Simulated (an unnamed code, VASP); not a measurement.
## Hf2S: VASP beside the unnamed code

Contents of INCAR:

```
ALGO = Normal
EDIFF = 1E-7
ENCUT = 520
GGA = PS
ISIF = 2
ISMEAR = 1
LASPH = T
LCHARG = F
LREAL = F
LWAVE = F
NBANDS = 35
NELM = 100
PREC = Accurate
SIGMA = 0.5
```

Contents of KPOINTS:

```
k-points
0
Gamma
  12 12 4
```

The input POSCAR:

```
Hf2S
1.0
    3.3742737662      0.0000000000      0.0000000000
   -1.6871368831      2.9222068008      0.0000000000
    0.0000000000      0.0000000000     11.7174070300
Hf S
4 2
Direct
    0.6666666667      0.3333333333      0.8998116400
    0.3333333333      0.6666666667      0.3998116400
    0.6666666667      0.3333333333      0.6001883600
    0.3333333333      0.6666666667      0.1001883600
    0.0000000000      0.0000000000      0.7500000000
    0.0000000000      0.0000000000      0.2500000000
```

Input for the unnamed code:

```yaml
crystal:
  lattice:
    - [3.3742737662, 0.0, 0.0]
    - [-1.6871368831, 2.9222068008, 0.0]
    - [0.0, 0.0, 11.71740703]
  atoms:
    - { symbol: Hf, position: [0.6666666667, 0.3333333333, 0.89981164] }
    - { symbol: Hf, position: [0.3333333333, 0.6666666667, 0.39981164] }
    - { symbol: Hf, position: [0.6666666667, 0.3333333333, 0.60018836] }
    - { symbol: Hf, position: [0.3333333333, 0.6666666667, 0.10018836] }
    - { symbol: S, position: [0.0, 0.0, 0.75] }
    - { symbol: S, position: [0.0, 0.0, 0.25] }
basis:
  ecutwfc: 420
kpoints:
  mp_grid: { grid: [12, 12, 4] }
hamiltonian:
  xc: pbesol
scf:
  occupations: { method: cold, width: 0.5 }
output:
  forces: true
  stress: true
  eigenvalues: true
```

Alike in both runs: task single point; functional PBEsol; k mesh 12 × 12 × 4; no spin polarisation.

```csv
,VASP,unnamed code
version,VASP 6.6.1,unnamed code
potentials or method,"VASP PAW PBE potentials, release 64 (Hf_pv, S)","scalar-relativistic, plane waves, PAW"
plane-wave cutoff (eV),520,420
occupations,"methfessel-paxton of order 1, width 0.5 eV","cold, width 0.5 eV"
valence electrons in the cell,52,116
```

VASP gave:

```
gap on the k mesh at the Fermi level (eV)                     : none
pressure (GPa)                                                : -3.3
traceless stress, the component that is largest in VASP (GPa) : 0.58
rms of the force components (eV/Å)                            : 0.082
```

Task: Estimate the unnamed code's values.

Result: gap on the k mesh at the Fermi level (eV): none; pressure (GPa): -2.6; traceless stress, the component that is largest in VASP (GPa): 0.71; rms of the force components (eV/Å): 0.038.

VASP's potentials were made for PBE, not for PBEsol. Atom by atom the forces differ by 0.043 eV/Å (rms over components). A gap of «none» marks a metal or a gap that the smearing closes. VASP's potentials hold 52 valence electrons a cell and the unnamed code's 116, so a difference there can come from the potentials and not from the codes.

Spin-orbit coupling is off throughout.

Run times:

|  | VASP | unnamed code |
| --- | --- | --- |
| wall time | not given | 6.1 s |
| run on | 1 core | 1 thread |
| processor | Intel Xeon 8259CL | AMD EPYC 9R45 (Zen 5) |
| launch command | `mpirun -np 1 vasp_std > vasp.out` | `dft run input.yaml --threads 1 --pin off --max-ram 2560MiB --backend cpu --events-out ev --progress --plain --runs-dir out` |

Each time is that of a single run on a host shared with other jobs, which can slow it. A run may also have computed things that aren't shown. The unnamed code was a development build. These times show the scale of the cost.
